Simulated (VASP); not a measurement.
# Rh (Im-3m) in VASP: single point with PBEsol

Aim: the single point of Rh with PBEsol.

All numbers are computed with VASP 6.6.1; they aren't measurements. Logs are shortened: lines on timing, memory, paths and dates and some standing lists are left out, and cuts for length are marked.

**1. The cell of the first run**

Symmetry: Im-3m, No. 229, cubic system. Conventional cell: a = 3.029 Å, b = 3.029 Å, c = 3.029 Å, α = 90.00°, β = 90.00°, γ = 90.00°. Rh (site symmetry m-3m) has 14 Rh at 2.62 to 3.03 Å within 3.5 Å.

This isn't the form of Rh at room conditions, which is fcc.

**2. Single point, PBEsol**

INCAR reads:

```
PREC = Accurate
ENCUT = 500
EDIFF = 1E-6
ISMEAR = 0
SIGMA = 0.1
LREAL = F
LASPH = T
NELM = 120
ALGO = Normal
ISIF = 2
LWAVE = F
LCHARG = T
GGA = PS
LELF = T
LVHAR = T
NBANDS = 14
GGA_COMPAT = F
```

KPOINTS reads:

```
regular mesh
0
Gamma
  20 20 20
```

POSCAR reads:

```
Rh
1.0
   -1.5142623855      1.5142623855      1.5142623855
    1.5142623855     -1.5142623855      1.5142623855
    1.5142623855      1.5142623855     -1.5142623855
Rh
1
Direct
    0.0000000000      0.0000000000      0.0000000000
```

Potentials or basis: VASP PAW PBE potentials, release 64 (Rh_pv).

The run is started by

```console
> cat potpaw_PBE.64/Rh_pv/POTCAR > POTCAR
> mpirun -np 1 vasp_std > vasp.out
```

OUTCAR:

```text
PREC = Accurate
   ENCUT = 500
   EDIFF = 1E-6
   ISMEAR = 0
   LREAL = F
   LASPH = T
   NELM = 120
   ISIF = 2
   GGA = PS

 ion  position               nearest neighbor table
   1  0.000  0.000  0.000-

  LATTYP: Found a body centered cubic cell.
 ALAT       =     3.0285247710

  Lattice vectors:

 A1 = (  -1.5142623855,   1.5142623855,   1.5142623855)
 A2 = (   1.5142623855,  -1.5142623855,   1.5142623855)
 A3 = (   1.5142623855,   1.5142623855,  -1.5142623855)

Analysis of symmetry for initial positions (statically):
=====================================================================
 Subroutine PRICEL returns:
 Original cell was already a primitive cell.

 Routine SETGRP: Setting up the symmetry group for a
 body centered cubic supercell.

 Subroutine GETGRP returns: Found 48 space group operations
 (whereof 48 operations were pure point group operations)
 out of a pool of 48 trial point group operations.

The static configuration has the point symmetry O_h .

Analysis of symmetry for dynamics (positions and initial velocities):
=====================================================================
 Subroutine PRICEL returns:
 Original cell was already a primitive cell.

 Routine SETGRP: Setting up the symmetry group for a
 body centered cubic supercell.

 Subroutine GETGRP returns: Found 48 space group operations
 (whereof 48 operations were pure point group operations)
 out of a pool of 48 trial point group operations.

The dynamic configuration has the point symmetry O_h .

 Subroutine INISYM returns: Found 48 space group operations
 (whereof 48 operations are pure point group operations),
 and found     1 'primitive' translations

----------------------------------------------------------------------------------------

                                     Primitive cell

  volume of cell :      13.8888

  direct lattice vectors                    reciprocal lattice vectors
    -1.514262385  1.514262385  1.514262385     0.000000000  0.330193766  0.330193766
     1.514262385 -1.514262385  1.514262385     0.330193766  0.000000000  0.330193766
     1.514262385  1.514262385 -1.514262385     0.330193766  0.330193766  0.000000000

  length of vectors
     2.622779388  2.622779388  2.622779388     0.466964502  0.466964502  0.466964502

  position of ions in fractional coordinates (direct lattice)
     0.000000000  0.000000000  0.000000000

  ion indices of the primitive-cell ions
   primitive index   ion index
                 1           1

----------------------------------------------------------------------------------------

 KPOINTS: regular mesh

Automatic generation of k-mesh.
 Grid dimensions read from file:
 generate k-points for:   20   20   20

 Generating k-lattice:

  Cartesian coordinates                     Fractional coordinates (reciprocal lattice)
     0.000000000  0.016509688  0.016509688     0.050000000  0.000000000  0.000000000
     0.016509688  0.000000000  0.016509688     0.000000000  0.050000000  0.000000000
     0.016509688  0.016509688  0.000000000     0.000000000  0.000000000  0.050000000

  Length of vectors
     0.023348225  0.023348225  0.023348225

  Shift w.r.t. Gamma in fractional coordinates (k-lattice)
     0.000000000  0.000000000  0.000000000

 Subroutine IBZKPT returns following result:
 ===========================================

 Found    256 irreducible k-points:

 Following reciprocal coordinates:
            Coordinates               Weight
  0.000000  0.000000  0.000000      1.000000
  0.050000  0.000000  0.000000     12.000000
  0.100000  0.000000  0.000000     12.000000
  0.150000  0.000000  0.000000     12.000000
  0.200000  0.000000  0.000000     12.000000
  0.250000  0.000000  0.000000     12.000000
[... 16 lines left out ...]
  0.200000  0.100000 -0.000000     48.000000
  0.250000  0.100000 -0.000000     48.000000
 [... further k-points ...]
   k-points           NKPTS =    256   k-points in BZ     NKDIM =    256   number of bands    NBANDS=     14
   number of dos      NEDOS =    301   number of ions     NIONS =      1
   total plane-waves  NPLWV =   8000
   dimension x,y,z NGX =    20 NGY =   20 NGZ =   20
   dimension x,y,z NGXF=    40 NGYF=   40 NGZF=   40
   ions per type =               1
   NGX,Y,Z   is equivalent  to a cutoff of  12.68, 12.68, 12.68 a.u.
   NGXF,Y,Z  is equivalent  to a cutoff of  25.35, 25.35, 25.35 a.u.
 SYSTEM =  unknown system
   PREC   = accura    normal or accurate (medium, high low for compatibility)
   ISTART =      0    job   : 0-new  1-cont  2-samecut
   ICHARG =      2    charge: 1-file 2-atom 10-const
   ISPIN  =      1    spin polarized calculation?
   LNONCOLLINEAR =      F non collinear calculations
   LSORBIT =      F    spin-orbit coupling
   LASPH  =      T    aspherical Exc in radial PAW
   ENCUT  =  500.0 eV  36.75 Ry    6.06 a.u.   4.78  4.78  4.78*2*pi/ulx,y,z
   NELM   =    120;   NELMIN=  2; NELMDL= -5     # of ELM steps
   EDIFF  = 0.1E-05   stopping-criterion for ELM
   LREAL  =      F    real-space projection
   EDIFFG = 0.1E-04   stopping-criterion for IOM
   NSW    =      0    number of steps for IOM
   IBRION =     -1    ionic relax: 0-MD 1-quasi-New 2-CG
   NFREE  =      0    steps in history (QN), initial steepest desc. (CG)
   ISIF   =      2    stress and relaxation
   ISYM   =      2    0-nonsym 1-usesym 2-fastsym
   POTIM  = 0.5000    time-step for ionic-motion
   TEBEG  =    0.0;   TEEND  =   0.0 temperature during run
   PSTRESS=    0.0 pullay stress
   NELECT =      15.0000    total number of electrons
   NUPDOWN=      -1.0000    fix difference up-down
   EMIN   =  10.00;   EMAX   =-10.00  energy-range for DOS
   EFERMI =   0.00;   METHOD = LEGACY
   ISMEAR =     0;   SIGMA  =   0.10  broadening in eV -4-tet -1-fermi 0-gaus
   EFERMI_NEDOS =   21; number of points for ismear=-14 and -15
   IALGO  =     38    algorithm
   IMIX   =      4    mixing-type and parameters
     AMIX     =   0.40;   BMIX     =  1.00
     AMIX_MAG =   1.60;   BMIX_MAG =  1.00
  volume/ion in A,a.u.               =      13.89        93.73
  Fermi-wavevector in a.u.,A,eV,Ry     =   1.679645  3.174068 38.384847  2.821207
  Thomas-Fermi vector in A             =   2.763520
   LORBIT       =      0    0 simple, 1 ext, 2 COOP (PROOUT), +10 PAW based schemes
   GGA     = PS    functional components
   LHFCALC =     F    Hartree Fock is set to
   AEXX    =    0.0000 exact exchange contribution
   IVDW    =     0    specifies the selected vdW correction
   LEPSILON=     F    determine dielectric tensor
   LRPA    =     F    only Hartree local field effects (RPA)
 non-spin polarized calculation
 Gauss-broadening in eV      SIGMA  =   0.10
  energy-cutoff  :      500.00
  volume of cell :       13.89
 maximum number of plane-waves:       370
   NGX =  9   NGY =  9   NGZ =  9

 number of electron      14.9999993 magnetization

 Free energy of the ion-electron system (eV)
  ---------------------------------------------------
  ext. energy  EPLUGINS =         0.00000000
  ---------------------------------------------------
  free energy    TOTEN  =        -7.75714517 eV

  energy without entropy =       -7.74398790  energy(sigma->0) =       -7.75056654

 E-fermi :  11.3931     XC(G=0): -14.1357

 val. band max:       11.3862574460   @ k =   0.3500   0.2500   0.0500
 cond. band min:      11.3974870632   @ k =  -0.3000   0.3500   0.0500
 fundamental gap:      0.0112296172
 Fermi energy:        11.3930554390

 k-point     1 :       0.0000    0.0000    0.0000
  band No.  band energies     occupation
      1     -34.5875      2.00000
      2     -34.5875      2.00000
      3     -34.5875      2.00000
      4       3.5964      2.00000
      5       8.4513      2.00000
      6       8.4513      2.00000
      7       8.4513      2.00000
      8      10.9496      2.00000
      9      10.9496      2.00000
     10      29.8256      0.00000
     11      29.8256      0.00000
     12      29.8256      0.00000
     13      32.2733      0.00000
     14      39.9671      0.00000

 k-point     2 :       0.0500    0.0000    0.0000
  band No.  band energies     occupation
      1     -34.6060      2.00000
      2     -34.5936      2.00000
      3     -34.5875      2.00000
      4       3.7027      2.00000
      5       8.4076      2.00000
      6       8.4507      2.00000
      7       8.5364      2.00000
      8      10.8933      2.00000
      9      10.9524      2.00000
     10      29.8717      0.00000
     11      29.8829      0.00000
     12      29.9789      0.00000
     13      32.2735      0.00000
     14      38.9971      0.00000

 k-point     3 :       0.1000    0.0000    0.0000
  band No.  band energies     occupation
      1     -34.6595      2.00000
      2     -34.6113      2.00000
      3     -34.5875      2.00000
      4       4.0112      2.00000
      5       8.2830      2.00000
      6       8.4443      2.00000
      7       8.7881      2.00000
      8      10.7535      2.00000
      9      10.9622      2.00000
     10      29.9551      0.00000
     11      29.9636      0.00000
     12      30.4279      0.00000
     13      32.2734      0.00000
     14      37.5880      0.00000
[... 324 lines left out ...]
 k-point    23 :       0.2000    0.1000   -0.0000
  band No.  band energies     occupation
      1     -34.9801      2.00000
      2     -34.7112      2.00000
      3     -34.6122      2.00000
      4       5.7839      2.00000
      5       7.6765      2.00000
      6       8.2460      2.00000
      7      10.3746      2.00000
      8      10.8534      2.00000
      9      11.2400      1.96957
     10      27.8062      0.00000
     11      28.6657      0.00000
     12      32.2613      0.00000
     13      32.5059      0.00000
     14      33.7378      0.00000

 k-point    24 :       0.2500    0.1000   -0.0000
  band No.  band energies     occupation
      1     -35.0779      2.00000
      2     -34.7543      2.00000
      3     -34.6133      2.00000
      4       6.0087      2.00000
      5       7.4500      2.00000
      6       8.6629      2.00000
      7      10.4699      2.00000
      8      11.2394      1.97019
      9      11.7805      0.00000
     10      26.1056      0.00000
     11      27.8527      0.00000
     12      31.9906      0.00000
     13      32.3063      0.00000
     14      33.8768      0.00000

 [... further k-points ...]

------------------------ aborting loop because EDIFF is reached ----------------------------------------

  FORCE on cell =-STRESS in cart. coord.  units (eV):
  Direction    XX          YY          ZZ          XY          YZ          ZX
  --------------------------------------------------------------------------------------
  -------------------------------------------------------------------------------------
  Total       -0.0048173     -0.0048173     -0.0048173      0.0000000      0.0000000      0.0000000
  in kB       -0.5557114     -0.5557114     -0.5557114      0.0000000      0.0000000      0.0000000
  external PRESSURE =      -0.5557114 kB  Pullay stress =       0.0000000 kB

 VOLUME and BASIS-vectors are now :
 -----------------------------------------------------------------------------
  energy-cutoff  :      500.00
  volume of cell :       13.89
      direct lattice vectors                 reciprocal lattice vectors
    -1.514262385  1.514262385  1.514262385     0.000000000  0.330193766  0.330193766
     1.514262385 -1.514262385  1.514262385     0.330193766  0.000000000  0.330193766
     1.514262385  1.514262385 -1.514262385     0.330193766  0.330193766  0.000000000

 POSITION                                       TOTAL-FORCE (eV/Angst)
 -----------------------------------------------------------------------------------
      0.00000      0.00000      0.00000         0.000000      0.000000      0.000000
 -----------------------------------------------------------------------------------
    total drift:                                0.000000      0.000000      0.000000

  FREE ENERGIE OF THE ION-ELECTRON SYSTEM (eV)
  ---------------------------------------------------
  free  energy   TOTEN  =        -7.7571451677 eV

  energy  without entropy=       -7.7439879042  energy(sigma->0) =       -7.75056654
```

It took 42 s on 1 thread of Intel Xeon 8481C, shared host; peak memory 0.16 GiB.

What came out:

```yaml
Free_energy: -7.7571 eV
Pressure: -0.1 GPa
Band_gap_on_the_k_mesh: zero (an odd number of electrons rules out a gap without spin polarisation)
```

Caveat: the PAW data sets were made with another functional, which shifts forces and pressure a little.
